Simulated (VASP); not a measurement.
Wanted: the native input for a VASP 6.6.1 run.

```
Task                   : single point
Functional             : r2SCAN
Potentials or basis    : VASP PAW PBE potentials, release 64 (Sb)
Cutoff                 : 440 eV
k mesh                 : 9 × 9 × 1
Occupations            : gaussian, width 0.02 eV
Spin                   : no spin polarisation
Dipole correction      : yes
Further INCAR settings : ALGO = Normal; EDIFF = 1e-06; NBANDS = 12
```

System: Sb, a slab with vacuum.

```xyz
2
Lattice="4.0973 0.0000 0.0000 -2.0486 3.5484 0.0000 0.0000 0.0000 27.0664" Properties=species:S:1:pos:R:3 pbc="T T T"
Sb    0.0000    2.3656   12.4405
Sb    0.0000    0.0000   10.8259
```

These files were run (other wordings do the same):

POSCAR

```
Sb
1.0
    4.0972880559     -0.0000000003      0.0000000000
   -2.0486440277      3.5483555432      0.0000000000
    0.0000000000      0.0000000000     27.0664001007
Sb
2
Direct
    0.3333333333      0.6666666667      0.4596277824
    0.0000000000      0.0000000000      0.3999767463
```

INCAR.step1

```
SYSTEM = Sb
PREC     = Accurate       ! precision mode
ENCUT    = 440            ! plane-wave cutoff, eV
ISMEAR   = 0              ! smearing method
SIGMA    = 0.02           ! smearing width, eV
LREAL    = .FALSE.        ! projectors in reciprocal space
LASPH    = .TRUE.         ! aspherical terms in the spheres
NELM     = 120            ! most SCF steps
LDIPOL   = .TRUE.       
IDIPOL   = 3            
DIPOL    = 0.5 0.5 0.430
NBANDS   = 12             ! bands
GGA      = PE             ! functional
ALGO     = Normal         ! electronic algorithm
EDIFF    = 1E-5           ! SCF threshold, eV
LWAVE    = .TRUE.         ! write WAVECAR
LCHARG   = .FALSE.        ! write CHGCAR
GGA_COMPAT= .FALSE.      
NELMDL   = -8
```

INCAR.step2

```
SYSTEM = Sb
PREC     = Accurate       ! precision mode
ENCUT    = 440            ! plane-wave cutoff, eV
EDIFF    = 1E-6           ! SCF threshold, eV
ISMEAR   = 0              ! smearing method
SIGMA    = 0.02           ! smearing width, eV
LREAL    = .FALSE.        ! projectors in reciprocal space
LASPH    = .TRUE.         ! aspherical terms in the spheres
NELM     = 120            ! most SCF steps
ALGO     = Normal         ! electronic algorithm
ISIF     = 2              ! what is computed and relaxed
LWAVE    = .FALSE.        ! write WAVECAR
LCHARG   = .FALSE.        ! write CHGCAR
LDIPOL   = .TRUE.       
IDIPOL   = 3            
DIPOL    = 0.5 0.5 0.430
METAGGA  = R2SCAN         ! meta-GGA
LMIXTAU  = .TRUE.       
NBANDS   = 12             ! bands
ISTART   = 1            
GGA_COMPAT= .FALSE.
```

KPOINTS

```
Automatic mesh
0
G
  9 9 1
  0 0 0
```

Potentials or basis: VASP PAW PBE potentials, release 64 (Sb).

Command:

```bash
$ cat potpaw_PBE.64/Sb/POTCAR > POTCAR
$ cp INCAR.step1 INCAR
$ mpirun -np 1 vasp_std > vasp.out
$ cp INCAR.step2 INCAR
$ mpirun -np 1 vasp_std > vasp.out
```

It gave:

The largest force is 0.102 eV/Å and the band gap on the k mesh is 1.60 eV (least direct gap 2.01 eV).

Caveat: the PAW data sets were made with another functional, which shifts forces and pressure a little; spin-orbit coupling is left out, which moves the levels of the heavy elements.

Wall time 5.7 min on 1 thread of Intel Xeon 8481C (shared host), peak memory 0.4 GiB.
